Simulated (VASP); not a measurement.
Write the native input for VASP 6.6.1 that does the following.

| Property | Result |
| --- | --- |
| Task | relaxation of cell and atoms |
| Functional | r2SCAN |
| Potentials or basis | VASP PAW PBE potentials, release 64 (Si, Ge_d) |
| Cutoff | 600 eV |
| k mesh | 14 × 14 × 14 |
| Occupations | gaussian, width 0.1 eV |
| Spin | no spin polarisation |
| Dipole correction | no |
| Further INCAR settings | ALGO = Normal; EDIFF = 1e-07; IBRION = 2; EDIFFG = -0.01; NSW = 100; ISIF = 3 |

Si2Ge:

```
CELL_PARAMETERS angstrom
0.00000 3.05126 3.05126
3.05126 0.00000 3.05126
3.05126 3.05126 0.00000
ATOMIC_POSITIONS crystal
Si 0.25000 0.25000 0.25000
Si 0.75000 0.75000 0.75000
Ge 0.00000 0.00000 0.00000
```

These files were run (other wordings do the same):

POSCAR

```
Si2Ge
1.0
    0.0000000000      3.0512599805      3.0512599805
    3.0512599805      0.0000000000      3.0512599805
    3.0512599805      3.0512599805      0.0000000000
Si Ge
2 1
Direct
    0.2500000000      0.2500000000      0.2500000000
    0.7500000000      0.7500000000      0.7500000000
    0.0000000000      0.0000000000      0.0000000000
```

INCAR.step1

```
PREC     = Accurate       # precision mode
ENCUT    = 600            # plane-wave cutoff, eV
ISMEAR   = 0              # smearing method
SIGMA    = 0.1            # smearing width, eV
LREAL    = False          # projectors in reciprocal space
LASPH    = True           # aspherical terms in the spheres
NELM     = 60             # most SCF steps
GGA      = PE             # functional
ALGO     = Normal         # electronic algorithm
EDIFF    = 1E-4           # SCF threshold, eV
LWAVE    = True           # write WAVECAR
LCHARG   = False          # write CHGCAR
```

INCAR.step2

```
PREC     = Accurate       # precision mode
ENCUT    = 600            # plane-wave cutoff, eV
EDIFF    = 1E-7           # SCF threshold, eV
ISMEAR   = 0              # smearing method
SIGMA    = 0.1            # smearing width, eV
LREAL    = False          # projectors in reciprocal space
LASPH    = True           # aspherical terms in the spheres
NELM     = 60             # most SCF steps
ALGO     = Normal         # electronic algorithm
ISIF     = 3              # what is computed and relaxed
LWAVE    = False          # write WAVECAR
LCHARG   = False          # write CHGCAR
METAGGA  = R2SCAN         # meta-GGA
LMIXTAU  = True         
IBRION   = 2              # ionic algorithm
NSW      = 100            # ionic steps
EDIFFG   = -0.01          # ionic threshold
ISTART   = 1
```

KPOINTS

```
Automatic mesh
0
Gamma
  14 14 14
```

Potentials or basis: VASP PAW PBE potentials, release 64 (Si, Ge_d).

The run is started by

```bash
$ cat potpaw_PBE.64/Si/POTCAR potpaw_PBE.64/Ge_d/POTCAR > POTCAR
$ cp INCAR.step1 INCAR
$ mpirun -np 1 vasp_std > vasp.out
$ cp INCAR.step2 INCAR
$ mpirun -np 1 vasp_std > vasp.out
```

It gave:

```
Relaxed volume                        : 18.55 Å³/atom
Relaxed cell                          : a = 4.286 Å, b = 4.286 Å, c = 4.286 Å, α = 60.00°, β = 60.00°, γ = 60.00°
Space group after relaxing (to 0.1 Å) : Fm-3m (No. 225)
Energy gained by relaxing             : 1.4 meV/atom
Ionic steps                           : 2
Pressure after relaxing               : 0.1 GPa
Band gap on the k mesh                : zero (bands 11 and 12 overlap by 2.61 eV)
```

Caveat: the PAW data sets were made with another functional, which shifts forces and pressure a little.

Run time: 25 min on 1 thread of AMD EPYC 7R43 64-Core Processor (Zen 3), on a shared host, peak memory 0.28 GiB.
